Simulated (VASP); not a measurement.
# Al (Pm-3m) in VASP: single point with PBE+D3(BJ)

Aim: the single point of Al with PBE+D3(BJ).

Program: VASP 6.6.1. These are calculated values, not measurements. Logs are shortened: lines on timing, memory, paths and dates and some standing lists are left out, and cuts for length are marked.

### 1 The cell of the first run

The structure is cubic, space group Pm-3m (No. 221). Conventional cell: a = 3.982 Å, b = 3.982 Å, c = 3.982 Å, α = 90.00°, β = 90.00°, γ = 90.00°. Al (site symmetry m-3m) has 6 Al at 3.98 Å within 5.2 Å.

### 2 Single point, PBE+D3(BJ)

The input, INCAR:

```
SYSTEM = Al
PREC = Accurate ; ENCUT = 500
EDIFF = 1E-6 ; ISMEAR = -1
SIGMA = 0.15 ; LREAL = .FALSE.
LASPH = .TRUE. ; NELM = 120
ALGO = Normal ; ISIF = 2
LWAVE = .FALSE. ; LCHARG = .TRUE.
GGA = PE ; IVDW = 12
LELF = .TRUE. ; LVHAR = .TRUE.
NBANDS = 8 ; GGA_COMPAT = .FALSE.
```

The input, KPOINTS:

```
Automatic mesh
0
G
  6 6 6
  0 0 0
```

The input, POSCAR:

```
Al
1.0
    3.9816830000      0.0000000000      0.0000000000
    0.0000000000      3.9816830000      0.0000000000
    0.0000000000      0.0000000000      3.9816830000
Al
1
Direct
    0.0000000000      0.0000000000      0.0000000000
```

Potentials or basis: VASP PAW PBE potentials, release 64 (Al).

The run is started by

```sh
$ cat potpaw_PBE.64/Al/POTCAR > POTCAR
$ mpirun -np 1 vasp_std > vasp.out
```

OUTCAR:

```text
SYSTEM = Al
   PREC = Accurate
   ENCUT = 500
   EDIFF = 1E-6
   ISMEAR = -1
   LREAL = .FALSE.
   LASPH = .TRUE.
   NELM = 120
   ISIF = 2
   GGA = PE
   IVDW = 12
 IVDW          = 12

 ion  position               nearest neighbor table
   1  0.000  0.000  0.000-

  LATTYP: Found a simple cubic cell.
 ALAT       =     3.9816830000

  Lattice vectors:

 A1 = (   3.9816830000,   0.0000000000,   0.0000000000)
 A2 = (   0.0000000000,   3.9816830000,   0.0000000000)
 A3 = (   0.0000000000,   0.0000000000,   3.9816830000)

Analysis of symmetry for initial positions (statically):
=====================================================================
 Subroutine PRICEL returns:
 Original cell was already a primitive cell.

 Routine SETGRP: Setting up the symmetry group for a
 simple cubic supercell.

 Subroutine GETGRP returns: Found 48 space group operations
 (whereof 48 operations were pure point group operations)
 out of a pool of 48 trial point group operations.

The static configuration has the point symmetry O_h .

Analysis of symmetry for dynamics (positions and initial velocities):
=====================================================================
 Subroutine PRICEL returns:
 Original cell was already a primitive cell.

 Routine SETGRP: Setting up the symmetry group for a
 simple cubic supercell.

 Subroutine GETGRP returns: Found 48 space group operations
 (whereof 48 operations were pure point group operations)
 out of a pool of 48 trial point group operations.

The dynamic configuration has the point symmetry O_h .

 Subroutine INISYM returns: Found 48 space group operations
 (whereof 48 operations are pure point group operations),
 and found     1 'primitive' translations

----------------------------------------------------------------------------------------

                                     Primitive cell

  volume of cell :      63.1248

  direct lattice vectors                    reciprocal lattice vectors
     3.981683000  0.000000000  0.000000000     0.251150079  0.000000000  0.000000000
     0.000000000  3.981683000  0.000000000     0.000000000  0.251150079  0.000000000
     0.000000000  0.000000000  3.981683000     0.000000000  0.000000000  0.251150079

  length of vectors
     3.981683000  3.981683000  3.981683000     0.251150079  0.251150079  0.251150079

  position of ions in fractional coordinates (direct lattice)
     0.000000000  0.000000000  0.000000000

  ion indices of the primitive-cell ions
   primitive index   ion index
                 1           1

----------------------------------------------------------------------------------------

 KPOINTS: Automatic mesh

Automatic generation of k-mesh.
 Grid dimensions read from file:
 generate k-points for:    6    6    6

 Generating k-lattice:

  Cartesian coordinates                     Fractional coordinates (reciprocal lattice)
     0.041858346  0.000000000  0.000000000     0.166666667  0.000000000  0.000000000
     0.000000000  0.041858346  0.000000000     0.000000000  0.166666667  0.000000000
     0.000000000  0.000000000  0.041858346     0.000000000  0.000000000  0.166666667

  Length of vectors
     0.041858346  0.041858346  0.041858346

  Shift w.r.t. Gamma in fractional coordinates (k-lattice)
     0.000000000  0.000000000  0.000000000

 Subroutine IBZKPT returns following result:
 ===========================================

 Found     20 irreducible k-points:

 Following reciprocal coordinates:
            Coordinates               Weight
  0.000000  0.000000  0.000000      1.000000
  0.166667  0.000000  0.000000      6.000000
  0.333333  0.000000  0.000000      6.000000
  0.500000  0.000000  0.000000      3.000000
  0.166667  0.166667  0.000000     12.000000
  0.333333  0.166667  0.000000     24.000000
[... 12 lines left out ...]
  0.500000  0.500000  0.333333      6.000000
  0.500000  0.500000  0.500000      1.000000
   k-points           NKPTS =     20   k-points in BZ     NKDIM =     20   number of bands    NBANDS=      8
   number of dos      NEDOS =    301   number of ions     NIONS =      1
   total plane-waves  NPLWV =  27000
   dimension x,y,z NGX =    30 NGY =   30 NGZ =   30
   dimension x,y,z NGXF=    60 NGYF=   60 NGZF=   60
   ions per type =               1
   NGX,Y,Z   is equivalent  to a cutoff of  12.53, 12.53, 12.53 a.u.
   NGXF,Y,Z  is equivalent  to a cutoff of  25.05, 25.05, 25.05 a.u.
 SYSTEM =  Al
   PREC   = accura    normal or accurate (medium, high low for compatibility)
   ISTART =      0    job   : 0-new  1-cont  2-samecut
   ICHARG =      2    charge: 1-file 2-atom 10-const
   ISPIN  =      1    spin polarized calculation?
   LNONCOLLINEAR =      F non collinear calculations
   LSORBIT =      F    spin-orbit coupling
   LASPH  =      T    aspherical Exc in radial PAW
   ENCUT  =  500.0 eV  36.75 Ry    6.06 a.u.   7.26  7.26  7.26*2*pi/ulx,y,z
   NELM   =    120;   NELMIN=  2; NELMDL= -5     # of ELM steps
   EDIFF  = 0.1E-05   stopping-criterion for ELM
   LREAL  =      F    real-space projection
   EDIFFG = 0.1E-04   stopping-criterion for IOM
   NSW    =      0    number of steps for IOM
   IBRION =     -1    ionic relax: 0-MD 1-quasi-New 2-CG
   NFREE  =      0    steps in history (QN), initial steepest desc. (CG)
   ISIF   =      2    stress and relaxation
   ISYM   =      2    0-nonsym 1-usesym 2-fastsym
   POTIM  = 0.5000    time-step for ionic-motion
   TEBEG  =    0.0;   TEEND  =   0.0 temperature during run
   PSTRESS=    0.0 pullay stress
   NELECT =       3.0000    total number of electrons
   NUPDOWN=      -1.0000    fix difference up-down
   EMIN   =  10.00;   EMAX   =-10.00  energy-range for DOS
   EFERMI =   0.00;   METHOD = LEGACY
   ISMEAR =    -1;   SIGMA  =   0.15  broadening in eV -4-tet -1-fermi 0-gaus
   EFERMI_NEDOS =   21; number of points for ismear=-14 and -15
   IALGO  =     38    algorithm
   IMIX   =      4    mixing-type and parameters
     AMIX     =   0.40;   BMIX     =  1.00
     AMIX_MAG =   1.60;   BMIX_MAG =  1.00
  volume/ion in A,a.u.               =      63.12       425.99
  Fermi-wavevector in a.u.,A,eV,Ry     =   0.592992  1.120592  4.784340  0.351639
  Thomas-Fermi vector in A             =   1.642019
   LORBIT       =      0    0 simple, 1 ext, 2 COOP (PROOUT), +10 PAW based schemes
   GGA     = PE    functional components
   LHFCALC =     F    Hartree Fock is set to
   AEXX    =    0.0000 exact exchange contribution
   IVDW    =    12    specifies the selected vdW correction
   LEPSILON=     F    determine dielectric tensor
   LRPA    =     F    only Hartree local field effects (RPA)
 non-spin polarized calculation
  energy-cutoff  :      500.00
  volume of cell :       63.12
 maximum number of plane-waves:      1628
 NGX is ok and might be reduce to    30
   NGX = 15   NGY = 15   NGZ = 15

 number of electron       3.0000000 magnetization

 Free energy of the ion-electron system (eV)
  ---------------------------------------------------
  ext. energy  EPLUGINS =         0.00000000
  ---------------------------------------------------
  free energy    TOTEN  =        -1.68052125 eV

  energy without entropy =       -1.57112867  energy(sigma->0) =       -1.62582496

 E-fermi :  -0.2919     XC(G=0):  -5.8828

 val. band max:       -0.3976565014   @ k =   0.5000   0.5000   0.0000
 cond. band min:      -0.2497201841   @ k =   0.3333   0.1667   0.1667
 fundamental gap:      0.1479363173
 Fermi energy:        -0.2918795244

 k-point     1 :       0.0000    0.0000    0.0000
  band No.  band energies     occupation
      1      -5.7662      2.00000
      2       2.8646      0.00000
      3       2.8646      0.00000
      4       2.8646      0.00000
      5       5.2442      0.00000
      6       5.2621      0.00000
      7       5.2621      0.00000
      8      12.0172      0.00000

 k-point     2 :       0.1667    0.0000    0.0000
  band No.  band energies     occupation
      1      -5.5681      2.00000
      2       1.2299      0.00008
      3       3.0140      0.00000
      4       3.0140      0.00000
      5       5.4565      0.00000
      6       5.4951      0.00000
      7       7.2427      0.00000
      8      10.4238      0.00000

 k-point     3 :       0.3333    0.0000    0.0000
  band No.  band energies     occupation
      1      -5.0563      2.00000
      2      -0.6326      1.81299
      3       3.3716      0.00000
      4       3.3716      0.00000
      5       5.9521      0.00000
      6       6.2098      0.00000
      7       8.7526      0.00000
      8       8.7632      0.00000

 k-point     4 :       0.5000    0.0000    0.0000
  band No.  band energies     occupation
      1      -4.6845      2.00000
      2      -1.4726      1.99924
      3       3.5961      0.00000
      4       3.5961      0.00000
      5       6.3012      0.00000
      6       7.0537      0.00000
      7       7.8370      0.00000
      8       8.0866      0.00000

 k-point     5 :       0.1667    0.1667    0.0000
  band No.  band energies     occupation
      1      -5.3704      2.00000
      2       1.3971      0.00003
      3       1.4231      0.00002
      4       3.1611      0.00000
      5       5.6876      0.00000
      6       7.1488      0.00000
      7       7.5147      0.00000
      8       8.9602      0.00000
[... 133 lines left out ...]
 k-point    18 :       0.5000    0.3333    0.3333
  band No.  band energies     occupation
      1      -3.3008      2.00000
      2      -0.1034      0.44325
      3       0.9886      0.00039
      4       1.0588      0.00025
      5       4.3538      0.00000
      6       4.8348      0.00000
      7       5.8888      0.00000
      8       8.5647      0.00000

 k-point    19 :       0.5000    0.5000    0.3333
  band No.  band energies     occupation
      1      -2.9428      2.00000
      2       0.2299      0.05985
      3       0.2299      0.05985
      4       1.3199      0.00004
      5       3.7480      0.00000
      6       5.1232      0.00000
      7       5.1232      0.00000
      8       7.5488      0.00000

 k-point    20 :       0.5000    0.5000    0.5000
  band No.  band energies     occupation
      1      -2.5834      2.00000
      2       0.5348      0.00805
      3       0.5348      0.00805
      4       0.5348      0.00805
      5       4.3307      0.00000
      6       4.3307      0.00000
      7       4.3307      0.00000
      8       6.4501      0.00000

------------------------ aborting loop because EDIFF is reached ----------------------------------------

 Edisp (eV)   -0.27788

 E8    (eV) :    -0.1235

  FORCE on cell =-STRESS in cart. coord.  units (eV):
  Direction    XX          YY          ZZ          XY          YZ          ZX
  --------------------------------------------------------------------------------------
  -------------------------------------------------------------------------------------
  Total      -1.84670    -1.84670    -1.84670    -0.00000     0.00000    -0.00000
  in kB     -46.87129   -46.87129   -46.87129    -0.00000     0.00000    -0.00000
  external pressure =      -46.87 kB  Pullay stress =        0.00 kB

 VOLUME and BASIS-vectors are now :
 -----------------------------------------------------------------------------
  energy-cutoff  :      500.00
  volume of cell :       63.12
      direct lattice vectors                 reciprocal lattice vectors
     3.981683000  0.000000000  0.000000000     0.251150079  0.000000000  0.000000000
     0.000000000  3.981683000  0.000000000     0.000000000  0.251150079  0.000000000
     0.000000000  0.000000000  3.981683000     0.000000000  0.000000000  0.251150079

 POSITION                                       TOTAL-FORCE (eV/Angst)
 -----------------------------------------------------------------------------------
      0.00000      0.00000      0.00000         0.000000      0.000000      0.000000
 -----------------------------------------------------------------------------------
    total drift:                               -0.000000      0.000000     -0.000000

  FREE ENERGIE OF THE ION-ELECTRON SYSTEM (eV)
  ---------------------------------------------------
  free  energy   TOTEN  =        -1.9584033757 eV

  energy  without entropy=       -1.8490107921  energy(sigma->0) =       -1.90370708
```

Wall time 13 s (1 thread of Intel Xeon 8259CL, shared host); peak memory 0.16 GiB.

What came out:

```
Free energy                : -1.9584 eV
Pressure                   : -4.7 GPa
Dispersion energy per atom : -0.278 eV
```

Levels at points of the mesh, in eV from the Fermi level:
```tsv
k point	band 1	band 2	band 3	band 4	band 5	band 6
(0.00, 0.00, 0.00)	-5.47	3.16	3.16	3.16	5.54	5.55
(0.50, 0.00, 0.00)	-4.39	-1.18	3.89	3.89	6.59	7.35
(0.50, 0.50, 0.00)	-3.34	-0.11	-0.11	3.15	4.53	8.21
(0.50, 0.50, 0.50)	-2.29	0.83	0.83	0.83	4.62	4.62
```

Caveat: three body term missing; pairwise dispersion overbinds metals, which lowers pressure and volume.
